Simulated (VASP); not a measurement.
# PtSe2 in VASP: single point with PBE+D3(BJ)

Aim: the single point of PtSe2 with PBE+D3(BJ).

Everything below comes from runs of VASP 6.6.1. Logs are shortened: lines on timing, memory, paths and dates and some standing lists are left out, and cuts for length are marked.

## (1) The cell of the first run

The cell holds a sheet with vacuum, 3 atoms: a = 3.707 Å, b = 3.707 Å, c = 29.040 Å, α = 90.00°, β = 90.00°, γ = 120.00°.

## (2) Single point, PBE+D3(BJ)

Input file INCAR:

```
PREC     = Accurate       # precision mode
ENCUT    = 400            # plane-wave cutoff, eV
EDIFF    = 1E-6           # SCF threshold, eV
ISMEAR   = 0              # smearing method
SIGMA    = 0.03           # smearing width, eV
LREAL    = F              # projectors in reciprocal space
LASPH    = T              # aspherical terms in the spheres
NELM     = 120            # most SCF steps
ALGO     = Normal         # electronic algorithm
ISIF     = 2              # what is computed and relaxed
LWAVE    = F              # write WAVECAR
LCHARG   = F              # write CHGCAR
LDIPOL   = T            
IDIPOL   = 3            
DIPOL    = 0.5 0.5 0.286
GGA      = PE             # functional
IVDW     = 12             # dispersion correction
NBANDS   = 18             # bands
GGA_COMPAT= F            
NELMDL   = -8
```

Input file KPOINTS:

```
Automatic mesh
0
Gamma
  12 12 1
```

Input file POSCAR:

```
PtSe2
1.0
    3.7069206503      0.0000000000      0.0000000000
   -1.8534603252      3.2102874530      0.0000000000
    0.0000000000      0.0000000000     29.0400000030
Se Pt
2 1
Direct
    0.3333333333      0.6666666667      0.2405458520
    0.6666666667      0.3333333333      0.3317681975
    0.0000000000      0.0000000000      0.2861570248
```

Potentials or basis: VASP PAW PBE potentials, release 64 (Se, Pt).

Run with:

```console
cat potpaw_PBE.64/Se/POTCAR potpaw_PBE.64/Pt/POTCAR > POTCAR
mpirun -np 1 vasp_std > vasp.out
```

OUTCAR:

```text
PREC = Accurate
   ENCUT = 400
   EDIFF = 1E-6
   ISMEAR = 0
   LREAL = F
   LASPH = T
   NELM = 120
   ISIF = 2
   GGA = PE
   IVDW = 12
   NELMDL = -8
 IVDW          = 12

 ion  position               nearest neighbor table
   1  0.333  0.667  0.241-   3 2.52   3 2.52   3 2.52
   2  0.667  0.333  0.332-   3 2.52   3 2.52   3 2.52
   3  0.000  0.000  0.286-   2 2.52   2 2.52   2 2.52   1 2.52   1 2.52   1 2.52

  LATTYP: Found a hexagonal cell.
 ALAT       =     3.7069206503
 C/A-ratio  =     7.8339955835

  Lattice vectors:

 A1 = (   3.7069206503,   0.0000000000,   0.0000000000)
 A2 = (  -1.8534603252,   3.2102874530,   0.0000000000)
 A3 = (   0.0000000000,   0.0000000000,  29.0400000030)

Analysis of symmetry for initial positions (statically):
=====================================================================
 Subroutine PRICEL returns:
 Original cell was already a primitive cell.

 Routine SETGRP: Setting up the symmetry group for a
 hexagonal supercell.

 Subroutine GETGRP returns: Found 12 space group operations
 (whereof  6 operations were pure point group operations)
 out of a pool of 24 trial point group operations.

The static configuration has the point symmetry C_3v.
 The point group associated with its full space group is D_3d.

Analysis of symmetry for dynamics (positions and initial velocities):
=====================================================================
 Subroutine PRICEL returns:
 Original cell was already a primitive cell.

 Routine SETGRP: Setting up the symmetry group for a
 hexagonal supercell.

 Subroutine GETGRP returns: Found 12 space group operations
 (whereof  6 operations were pure point group operations)
 out of a pool of 24 trial point group operations.

The dynamic configuration has the point symmetry C_3v.
 The point group associated with its full space group is D_3d.

 Subroutine INISYM returns: Found 12 space group operations
 (whereof  6 operations are pure point group operations),
 and found     1 'primitive' translations

----------------------------------------------------------------------------------------

                                     Primitive cell

  volume of cell :     345.5842

  direct lattice vectors                    reciprocal lattice vectors
     3.706920650  0.000000000  0.000000000     0.269765688  0.155749293  0.000000000
[... 86 lines left out ...]
   IBRION =     -1    ionic relax: 0-MD 1-quasi-New 2-CG
   NFREE  =      0    steps in history (QN), initial steepest desc. (CG)
   ISIF   =      2    stress and relaxation
   ISYM   =      2    0-nonsym 1-usesym 2-fastsym
   POTIM  = 0.5000    time-step for ionic-motion
   TEBEG  =    0.0;   TEEND  =   0.0 temperature during run
   PSTRESS=    0.0 pullay stress
   NELECT =      22.0000    total number of electrons
   NUPDOWN=      -1.0000    fix difference up-down
   EMIN   =  10.00;   EMAX   =-10.00  energy-range for DOS
   EFERMI =   0.00;   METHOD = LEGACY
   ISMEAR =     0;   SIGMA  =   0.03  broadening in eV -4-tet -1-fermi 0-gaus
   EFERMI_NEDOS =   21; number of points for ismear=-14 and -15
   IALGO  =     38    algorithm
   IMIX   =      4    mixing-type and parameters
     AMIX     =   0.40;   BMIX     =  1.00
     AMIX_MAG =   1.60;   BMIX_MAG =  1.00
  volume/ion in A,a.u.               =     115.19       777.37
  Fermi-wavevector in a.u.,A,eV,Ry     =   0.653679  1.235274  5.813716  0.427296
  Thomas-Fermi vector in A             =   1.723995
   LORBIT       =      0    0 simple, 1 ext, 2 COOP (PROOUT), +10 PAW based schemes
   GGA     = PE    functional components
   LHFCALC =     F    Hartree Fock is set to
   AEXX    =    0.0000 exact exchange contribution
   IVDW    =    12    specifies the selected vdW correction
   LEPSILON=     F    determine dielectric tensor
   LRPA    =     F    only Hartree local field effects (RPA)
 non-spin polarized calculation
 Gauss-broadening in eV      SIGMA  =   0.03
  energy-cutoff  :      400.00
  volume of cell :      345.58
 maximum number of plane-waves:      6378
   NGX = 13   NGY = 13   NGZ = 95

 dipolmoment           0.000000      0.000000     -0.000001 electrons x Angstroem

 number of electron      21.9999999 magnetization

 dipolmoment           0.000000      0.000000      0.000006 electrons x Angstroem

 Free energy of the ion-electron system (eV)
  ---------------------------------------------------
  ext. energy  EPLUGINS =         0.00000000
  ---------------------------------------------------
  free energy    TOTEN  =       -14.28729790 eV

  energy without entropy =      -14.28729790  energy(sigma->0) =      -14.28729790

 E-fermi :  -3.5432     XC(G=0):  -2.3521

 val. band max:       -3.6973603054   @ k =   0.0833   0.0000   0.0000
 cond. band min:      -2.3288468761   @ k =   0.2500   0.0000   0.0000
 fundamental gap:      1.3685134292
 Fermi energy:        -3.5431581790

 k-point     1 :       0.0000    0.0000    0.0000
  band No.  band energies     occupation
      1     -17.7460      2.00000
      2     -15.9813      2.00000
      3      -8.8525      2.00000
      4      -8.7943      2.00000
      5      -8.7943      2.00000
      6      -6.5809      2.00000
[... 376 lines left out ...]
      5      -8.6093      2.00000
      6      -7.1772      2.00000
[... 10 lines left out ...]
     17       5.0751      0.00000
     18       5.3093      0.00000

------------------------ aborting loop because EDIFF is reached ----------------------------------------

 vacuum level on the upper side and lower side of the slab       (xc-potential included)        -0.006        -0.007

 Edisp (eV)   -0.89590

 E8    (eV) :    -0.4116

  FORCE on cell =-STRESS in cart. coord.  units (eV):
  Direction    XX          YY          ZZ          XY          YZ          ZX
  --------------------------------------------------------------------------------------
  -------------------------------------------------------------------------------------
  Total      -0.03313    -0.03313    -0.02894     0.00000     0.00000    -0.00000
  in kB      -0.15360    -0.15360    -0.13418     0.00000     0.00000    -0.00000
  external pressure =       -0.15 kB  Pullay stress =        0.00 kB

 VOLUME and BASIS-vectors are now :
 -----------------------------------------------------------------------------
  energy-cutoff  :      400.00
  volume of cell :      345.58
      direct lattice vectors                 reciprocal lattice vectors
     3.706920650  0.000000000  0.000000000     0.269765688  0.155749293  0.000000000
    -1.853460325  3.210287453  0.000000000     0.000000000  0.311498585  0.000000000
     0.000000000  0.000000000 29.040000003     0.000000000  0.000000000  0.034435262

 POSITION                                       TOTAL-FORCE (eV/Angst)
 -----------------------------------------------------------------------------------
     -0.00000      2.14019      6.98545        -0.000000      0.000000     -0.000131
      1.85346      1.07010      9.63455         0.000000      0.000000      0.000131
      0.00000      0.00000      8.31000        -0.000000      0.000000      0.000000
 -----------------------------------------------------------------------------------
    total drift:                               -0.000000     -0.000000      0.000039

  FREE ENERGIE OF THE ION-ELECTRON SYSTEM (eV)
  ---------------------------------------------------
  free  energy   TOTEN  =       -15.1831945004 eV

  energy  without entropy=      -15.1831945004  energy(sigma->0) =      -15.18319450

 vacuum level on the upper side and lower side of the slab         1.947         1.947
```

OSZICAR:

```text
N       E                     dE             d eps       ncg     rms          rms(c)
DAV:   1     0.157550372504E+03    0.15755E+03   -0.59104E+03   684   0.693E+02
DAV:   2     0.255708673045E+01   -0.15499E+03   -0.14485E+03  1128   0.146E+02
DAV:   3    -0.148738112178E+02   -0.17431E+02   -0.17332E+02   876   0.615E+01
[... 19 lines left out ...]
DAV:  23    -0.142872903243E+02   -0.96444E-05   -0.11201E-06   646   0.446E-03    0.207E-03
DAV:  24    -0.142872937250E+02   -0.34007E-05   -0.31850E-07   696   0.285E-03    0.446E-03
DAV:  25    -0.142872958417E+02   -0.21167E-05   -0.35502E-07   716   0.277E-03    0.997E-04
DAV:  26    -0.142872970486E+02   -0.12070E-05   -0.63193E-08   706   0.125E-03    0.179E-03
DAV:  27    -0.142872979035E+02   -0.85483E-06   -0.27244E-08   712   0.727E-04
   1 F= -.15183195E+02 E0= -.15183195E+02  d E =-.259467E-14
```

stdout:

```text
POSCAR found type information on POSCAR SePt
 POSCAR found :  2 types and       3 ions
 scaLAPACK will be used
 LDA part: xc-table for (Slater+PW92), standard interpolation
 POSCAR, INCAR and KPOINTS ok, starting setup
 FFT: planning ... GRIDC
 FFT: planning ... GRID_SOFT
 FFT: planning ... GRID
 WAVECAR not read
 entering main loop
```

It took 3.4 min on 1 thread of Intel Xeon 8481C, shared host; peak memory 0.34 GiB.

What came out:

```yaml
Free_energy: -15.1832 eV
Band_gap_on_the_k_mesh: 1.37 eV (least direct gap 1.66 eV)
Dispersion_energy_per_atom: -0.299 eV
```

Caveat: spin-orbit coupling is left out, which moves the levels of the heavy elements.
